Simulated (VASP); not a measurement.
# Ba2AlO (P4/mmm) in VASP: notebook

Ba2AlO is run at these levels: PBE; tasks: single point.

All numbers are computed with VASP 6.6.1; they aren't measurements. Logs are shortened: lines on timing, memory, paths and dates and some standing lists are left out, and cuts for length are marked.

### 1 The cell of the first run

The structure is tetragonal, space group P4/mmm (No. 123). Conventional cell: a = 3.450 Å, b = 3.450 Å, c = 8.660 Å, α = 90.00°, β = 90.00°, γ = 90.00°. Ba (site symmetry 4mm) has 4 O at 2.93 Å and 5 Ba at 3.24 to 3.45 Å and 4 Al at 3.65 Å within 3.9 Å. Within 4.5 Å of Al (site symmetry 4/mmm) lie 4 Al at 3.45 Å and 8 Ba at 3.65 Å and 2 O at 4.33 Å. Within 3.9 Å of O (site symmetry 4/mmm) lie 8 Ba at 2.93 Å and 4 O at 3.45 Å.

### 2 Single point, PBE, collinear spin, ferromagnetic start

INCAR

```
SYSTEM = Ba2AlO
PREC = Accurate
ENCUT = 600
EDIFF = 1E-6
ISMEAR = 0
SIGMA = 0.1
LREAL = .False.
LASPH = .True.
NELM = 200
ALGO = Normal
ISIF = 2
LWAVE = .False.
LCHARG = .True.
ISPIN = 2
MAGMOM = 0 0 0 1
LORBIT = 11
GGA = PE
LELF = .True.
LVHAR = .True.
NBANDS = 26
GGA_COMPAT = .False.
```

KPOINTS

```
Automatic mesh
0
Gamma
  6 6 2
  0 0 0
```

POSCAR

```
Ba2AlO
1.0
    3.4496755714      0.0000000000      0.0000000000
    0.0000000000      3.4496755714      0.0000000000
    0.0000000000      0.0000000000      8.6598532567
Ba Al O
2 1 1
Direct
    0.0000000000      0.0000000000      0.6870661007
    0.0000000000      0.0000000000      0.3129338993
    0.5000000000      0.5000000000      0.0000000000
    0.5000000000      0.5000000000      0.5000000000
```

Potentials or basis: VASP PAW PBE potentials, release 64 (Ba_sv, Al, O).

The run is started by

```console
$ cat potpaw_PBE.64/Ba_sv/POTCAR potpaw_PBE.64/Al/POTCAR potpaw_PBE.64/O/POTCAR > POTCAR
$ mpirun -np 1 vasp_std > vasp.out
```

OUTCAR:

```text
SYSTEM = Ba2AlO
   PREC = Accurate
   ENCUT = 600
   EDIFF = 1E-6
   ISMEAR = 0
   LREAL = .False.
   LASPH = .True.
   NELM = 200
   ISIF = 2
   ISPIN = 2
   LORBIT = 11
   GGA = PE

 ion  position               nearest neighbor table
   1  0.000  0.000  0.687-   4 2.93   4 2.93   4 2.93   4 2.93   2 3.24   3 3.65   3 3.65   3 3.65
                             3 3.65   2 4.73   2 4.73   2 4.73   2 4.73
   2  0.000  0.000  0.313-   4 2.93   4 2.93   4 2.93   4 2.93   1 3.24   3 3.65   3 3.65   3 3.65
                             3 3.65   1 4.73   1 4.73   1 4.73   1 4.73
   3  0.500  0.500  0.000-   1 3.65   2 3.65   1 3.65   2 3.65   1 3.65   2 3.65   1 3.65   2 3.65

   4  0.500  0.500  0.500-   1 2.93   2 2.93   1 2.93   2 2.93   1 2.93   2 2.93   1 2.93   2 2.93

  LATTYP: Found a simple tetragonal cell.
 ALAT       =     3.4496755714
 C/A-ratio  =     2.5103384586

  Lattice vectors:

 A1 = (   3.4496755714,   0.0000000000,   0.0000000000)
 A2 = (   0.0000000000,   3.4496755714,   0.0000000000)
 A3 = (   0.0000000000,   0.0000000000,   8.6598532567)

Analysis of symmetry for initial positions (statically):
=====================================================================
 Subroutine PRICEL returns:
 Original cell was already a primitive cell.

 Routine SETGRP: Setting up the symmetry group for a
 simple tetragonal supercell.

 Subroutine GETGRP returns: Found 16 space group operations
 (whereof 16 operations were pure point group operations)
 out of a pool of 16 trial point group operations.

The static configuration has the point symmetry D_4h.

Analysis of symmetry for dynamics (positions and initial velocities):
=====================================================================
 Subroutine PRICEL returns:
 Original cell was already a primitive cell.

 Routine SETGRP: Setting up the symmetry group for a
 simple tetragonal supercell.

 Subroutine GETGRP returns: Found 16 space group operations
 (whereof 16 operations were pure point group operations)
 out of a pool of 16 trial point group operations.

The dynamic configuration has the point symmetry D_4h.

Analysis of structural, dynamic, and magnetic symmetry:
=====================================================================
 Subroutine PRICEL returns:
 Original cell was already a primitive cell.

 Routine SETGRP: Setting up the symmetry group for a
 simple tetragonal supercell.

 Subroutine GETGRP returns: Found 16 space group operations
 (whereof 16 operations were pure point group operations)
 out of a pool of 16 trial point group operations.

The overall configuration has the point symmetry D_4h.

 Subroutine INISYM returns: Found 16 space group operations
 (whereof 16 operations are pure point group operations),
 and found     1 'primitive' translations

----------------------------------------------------------------------------------------

                                     Primitive cell

  volume of cell :     103.0545

  direct lattice vectors                    reciprocal lattice vectors
     3.449675571  0.000000000  0.000000000     0.289882332  0.000000000  0.000000000
     0.000000000  3.449675571  0.000000000     0.000000000  0.289882332  0.000000000
     0.000000000  0.000000000  8.659853257     0.000000000  0.000000000  0.115475398

  length of vectors
     3.449675571  3.449675571  8.659853257     0.289882332  0.289882332  0.115475398

  position of ions in fractional coordinates (direct lattice)
     0.000000000  0.000000000  0.687066101
     0.000000000  0.000000000  0.312933899
     0.500000000  0.500000000  0.000000000
     0.500000000  0.500000000  0.500000000

  ion indices of the primitive-cell ions
   primitive index   ion index
                 1           1
                 2           2
                 3           3
                 4           4

----------------------------------------------------------------------------------------

 KPOINTS: Automatic mesh

Automatic generation of k-mesh.
 Grid dimensions read from file:
 generate k-points for:    6    6    2

 Generating k-lattice:

  Cartesian coordinates                     Fractional coordinates (reciprocal lattice)
     0.048313722  0.000000000  0.000000000     0.166666667  0.000000000  0.000000000
     0.000000000  0.048313722  0.000000000     0.000000000  0.166666667  0.000000000
     0.000000000  0.000000000  0.057737699     0.000000000  0.000000000  0.500000000

  Length of vectors
     0.048313722  0.048313722  0.057737699

  Shift w.r.t. Gamma in fractional coordinates (k-lattice)
     0.000000000  0.000000000  0.000000000

 Subroutine IBZKPT returns following result:
 ===========================================

 Found     20 irreducible k-points:

 Following reciprocal coordinates:
            Coordinates               Weight
  0.000000  0.000000  0.000000      1.000000
  0.166667  0.000000  0.000000      4.000000
  0.333333  0.000000  0.000000      4.000000
  0.500000  0.000000  0.000000      2.000000
  0.166667  0.166667  0.000000      4.000000
  0.333333  0.166667  0.000000      8.000000
[... 12 lines left out ...]
  0.500000  0.333333  0.500000      4.000000
  0.500000  0.500000  0.500000      1.000000
   k-points           NKPTS =     20   k-points in BZ     NKDIM =     20   number of bands    NBANDS=     26
   number of dos      NEDOS =    301   number of ions     NIONS =      4
   total plane-waves  NPLWV =  54880
   dimension x,y,z NGX =    28 NGY =   28 NGZ =   70
   dimension x,y,z NGXF=    56 NGYF=   56 NGZF=  140
   ions per type =               2   1   1
   NGX,Y,Z   is equivalent  to a cutoff of  13.49, 13.49, 13.44 a.u.
   NGXF,Y,Z  is equivalent  to a cutoff of  26.99, 26.99, 26.88 a.u.
 SYSTEM =  Ba2AlO
   PREC   = accura    normal or accurate (medium, high low for compatibility)
   ISTART =      0    job   : 0-new  1-cont  2-samecut
   ICHARG =      2    charge: 1-file 2-atom 10-const
   ISPIN  =      2    spin polarized calculation?
   LNONCOLLINEAR =      F non collinear calculations
   LSORBIT =      F    spin-orbit coupling
   LASPH  =      T    aspherical Exc in radial PAW
   ENCUT  =  600.0 eV  44.10 Ry    6.64 a.u.   6.89  6.89 17.30*2*pi/ulx,y,z
   NELM   =    200;   NELMIN=  2; NELMDL= -5     # of ELM steps
   EDIFF  = 0.1E-05   stopping-criterion for ELM
   LREAL  =      F    real-space projection
   EDIFFG = 0.1E-04   stopping-criterion for IOM
   NSW    =      0    number of steps for IOM
   IBRION =     -1    ionic relax: 0-MD 1-quasi-New 2-CG
   NFREE  =      0    steps in history (QN), initial steepest desc. (CG)
   ISIF   =      2    stress and relaxation
   ISYM   =      2    0-nonsym 1-usesym 2-fastsym
   POTIM  = 0.5000    time-step for ionic-motion
   TEBEG  =    0.0;   TEEND  =   0.0 temperature during run
   PSTRESS=    0.0 pullay stress
   NELECT =      29.0000    total number of electrons
   NUPDOWN=      -1.0000    fix difference up-down
   EMIN   =  10.00;   EMAX   =-10.00  energy-range for DOS
   EFERMI =   0.00;   METHOD = LEGACY
   ISMEAR =     0;   SIGMA  =   0.10  broadening in eV -4-tet -1-fermi 0-gaus
   EFERMI_NEDOS =   21; number of points for ismear=-14 and -15
   IALGO  =     38    algorithm
   IMIX   =      4    mixing-type and parameters
     AMIX     =   0.40;   BMIX     =  1.00
     AMIX_MAG =   1.60;   BMIX_MAG =  1.00
  volume/ion in A,a.u.               =      25.76       173.86
  Fermi-wavevector in a.u.,A,eV,Ry     =   1.072799  2.027297 15.658923  1.150898
  Thomas-Fermi vector in A             =   2.208580
   LORBIT       =     11    0 simple, 1 ext, 2 COOP (PROOUT), +10 PAW based schemes
   GGA     = PE    functional components
   LHFCALC =     F    Hartree Fock is set to
   AEXX    =    0.0000 exact exchange contribution
   IVDW    =     0    specifies the selected vdW correction
   LEPSILON=     F    determine dielectric tensor
   LRPA    =     F    only Hartree local field effects (RPA)
 spin polarized calculation
 Gauss-broadening in eV      SIGMA  =   0.10
  energy-cutoff  :      600.00
  volume of cell :      103.05
 maximum number of plane-waves:      3466
 NGX is ok and might be reduce to    28
   NGX = 13   NGY = 13   NGZ = 35

 number of electron      28.9999996 magnetization       0.0380270

 number of electron      28.9999996 magnetization      -0.0021505

 Free energy of the ion-electron system (eV)
  ---------------------------------------------------
  ext. energy  EPLUGINS =         0.00000000
  ---------------------------------------------------
  free energy    TOTEN  =       -16.19277521 eV

  energy without entropy =      -16.17923365  energy(sigma->0) =      -16.18600443

 E-fermi :   3.8497     XC(G=0):  -9.4283

 val. band max:        3.8114337753   @ k =   0.3333   0.1667   0.5000
 cond. band min:       3.8571175265   @ k =   0.0000   0.0000   0.0000
 fundamental gap:      0.0456837513
 Fermi energy:         3.8496651594

 spin component 1

 k-point     1 :       0.0000    0.0000    0.0000
  band No.  band energies     occupation
      1     -24.8138      1.00000
      2     -24.5678      1.00000
      3     -13.6544      1.00000
      4     -10.1616      1.00000
      5      -9.1980      1.00000
      6      -9.0129      1.00000
[... 569 lines left out ...]
     25      12.1128      0.00000
     26      12.1128      0.00000
 Fermi energy:         3.8496651594

 spin component 2

 k-point     1 :       0.0000    0.0000    0.0000
  band No.  band energies     occupation
      1     -24.8139      1.00000
      2     -24.5679      1.00000
      3     -13.6544      1.00000
      4     -10.1618      1.00000
      5      -9.1982      1.00000
      6      -9.0130      1.00000
[... 569 lines left out ...]
     25      12.1122      0.00000
     26      12.1122      0.00000

------------------------ aborting loop because EDIFF is reached ----------------------------------------

  FORCE on cell =-STRESS in cart. coord.  units (eV):
  Direction    XX          YY          ZZ          XY          YZ          ZX
  --------------------------------------------------------------------------------------
  -------------------------------------------------------------------------------------
  Total        0.8163279      0.8163279      0.8713470      0.0000000     -0.0000000      0.0000000
  in kB       12.6913601     12.6913601     13.5467363      0.0000000     -0.0000000      0.0000000
  external PRESSURE =      12.9764855 kB  Pullay stress =       0.0000000 kB

 VOLUME and BASIS-vectors are now :
 -----------------------------------------------------------------------------
  energy-cutoff  :      600.00
  volume of cell :      103.05
      direct lattice vectors                 reciprocal lattice vectors
     3.449675571  0.000000000  0.000000000     0.289882332  0.000000000  0.000000000
     0.000000000  3.449675571  0.000000000     0.000000000  0.289882332  0.000000000
     0.000000000  0.000000000  8.659853257     0.000000000  0.000000000  0.115475398

 POSITION                                       TOTAL-FORCE (eV/Angst)
 -----------------------------------------------------------------------------------
      0.00000      0.00000      5.94989         0.000000     -0.000000      0.131788
      0.00000      0.00000      2.70996        -0.000000      0.000000     -0.131788
      1.72484      1.72484      0.00000         0.000000      0.000000      0.000000
      1.72484      1.72484      4.32993         0.000000      0.000000      0.000000
 -----------------------------------------------------------------------------------
    total drift:                                0.000000     -0.000000      0.000000

  FREE ENERGIE OF THE ION-ELECTRON SYSTEM (eV)
  ---------------------------------------------------
  free  energy   TOTEN  =       -16.1927752122 eV

  energy  without entropy=      -16.1792336474  energy(sigma->0) =      -16.18600443

 total charge

# of ion       s       p       d       tot
------------------------------------------
    1        2.025   5.589   0.397   8.011
    2        2.025   5.589   0.397   8.011
    3        0.465   0.288   0.000   0.753
    4        1.555   3.338   0.000   4.893
--------------------------------------------------
tot          6.070  14.804   0.794  21.668

 magnetization (x)

# of ion       s       p       d       tot
------------------------------------------
    1       -0.000  -0.000  -0.000  -0.000
    2       -0.000  -0.000  -0.000  -0.000
    3       -0.000  -0.000   0.000  -0.000
    4        0.000   0.000   0.000   0.000
--------------------------------------------------
tot         -0.000  -0.000  -0.000  -0.000
```

Wall time 2.1 min (1 thread of Intel Xeon 6975P-C, shared host); peak memory 0.32 GiB.

Results:

```yaml
Free_energy: -16.1928 eV
Pressure: 1.3 GPa
Largest_force: 0.132 eV/Å
Net_moment: 0.00 μB per cell
Valence_electrons_inside_the_program's_atomic_spheres: Ba 8.01; Al 0.75; O 4.89
```

Forces on the atoms (eV/Å):
```
Ba   0.000  0.000  0.132
Ba   0.000  0.000 -0.132
Al   0.000  0.000  0.000
O    0.000  0.000  0.000
```

Caveat: the k points lie up to 0.36 Å⁻¹ apart; spin-orbit coupling is left out, which moves the levels of the heavy elements.

### 3 Single point, PBE

This run uses another cell than the first one, of 25.68 Å³/atom, 0.997 times its volume.

INCAR

```
SYSTEM = Ba2AlO
ALGO = Normal ; EDIFF = 1E-6
ENCUT = 600 ; GGA = PE
GGA_COMPAT = .FALSE. ; ISIF = 2
ISMEAR = 0 ; LASPH = .TRUE.
LCHARG = .FALSE. ; LREAL = .FALSE.
LWAVE = .FALSE. ; NBANDS = 22
NELM = 120 ; PREC = Accurate
SIGMA = 0.1
```

KPOINTS

```
k-points
0
G
  14 14 6
  0 0 0
```

POSCAR

```
Ba2AlO
1.0
    3.4305292409      0.0000000000      0.0000000000
    0.0000000000      3.4305292409      0.0000000000
    0.0000000000      0.0000000000      8.7272825386
Ba Al O
2 1 1
Direct
    0.0000000000      0.0000000000      0.6865698863
    0.0000000000      0.0000000000      0.3134301137
    0.5000000000      0.5000000000      0.0000000000
    0.5000000000      0.5000000000      0.5000000000
```

Potentials or basis: VASP PAW PBE potentials, release 64 (Ba_sv, Al, O).

The run is started by

```console
$ cat potpaw_PBE.64/Ba_sv/POTCAR potpaw_PBE.64/Al/POTCAR potpaw_PBE.64/O/POTCAR > POTCAR
$ mpirun -np 1 vasp_std > vasp.out
```

Wall time 5.6 min (1 thread of Intel Xeon 6975P-C, shared host); peak memory 0.52 GiB.

Results (log left out):

| Property | Result |
| --- | --- |
| Free energy | -16.2234 eV |
| Pressure | 1.3 GPa |
| Largest force | 0.151 eV/Å |

Forces in eV/Å, atoms in the order of the input:
```
Ba   0.000  0.000  0.151
Ba   0.000  0.000 -0.151
Al   0.000  0.000  0.000
O    0.000  0.000  0.000
```

Stress tensor (GPa, compression positive):
```
1.30 0.00 0.00
0.00 1.30 0.00
0.00 0.00 1.19
```

Levels at points of the mesh, in eV from the Fermi level:
| k point | band 11 | band 12 | band 13 | band 14 | band 15 | band 16 | band 17 | band 18 | band 19 | band 20 |
| --- | --- | --- | --- | --- | --- | --- | --- | --- | --- | --- |
| (0.00, 0.00, 0.00) | -3.70 | -2.51 | -2.51 | -0.38 | -0.05 | 0.11 | 0.58 | 2.98 | 3.65 | 4.25 |
| (0.50, 0.00, 0.00) | -3.58 | -2.80 | -2.67 | -1.54 | -0.14 | 1.19 | 1.43 | 2.06 | 4.16 | 4.34 |
| (0.50, 0.50, 0.00) | -3.85 | -3.85 | -2.10 | -0.15 | -0.15 | 0.68 | 1.49 | 1.69 | 2.29 | 2.29 |
| (0.00, 0.00, 0.50) | -3.45 | -2.51 | -2.51 | -1.23 | -0.02 | 0.52 | 0.66 | 1.88 | 4.53 | 4.53 |
| (0.50, 0.00, 0.50) | -3.49 | -2.67 | -2.67 | -1.50 | -0.74 | 1.45 | 1.46 | 2.54 | 4.01 | 4.10 |
| (0.50, 0.50, 0.50) | -3.81 | -3.81 | -1.47 | -0.77 | -0.39 | -0.39 | 2.53 | 2.53 | 2.86 | 3.01 |

Caveat: spin-orbit coupling is left out, which moves the levels of the heavy elements; an odd number of electrons without spin polarisation forces a metal; a magnetic or distorted state may lie lower.
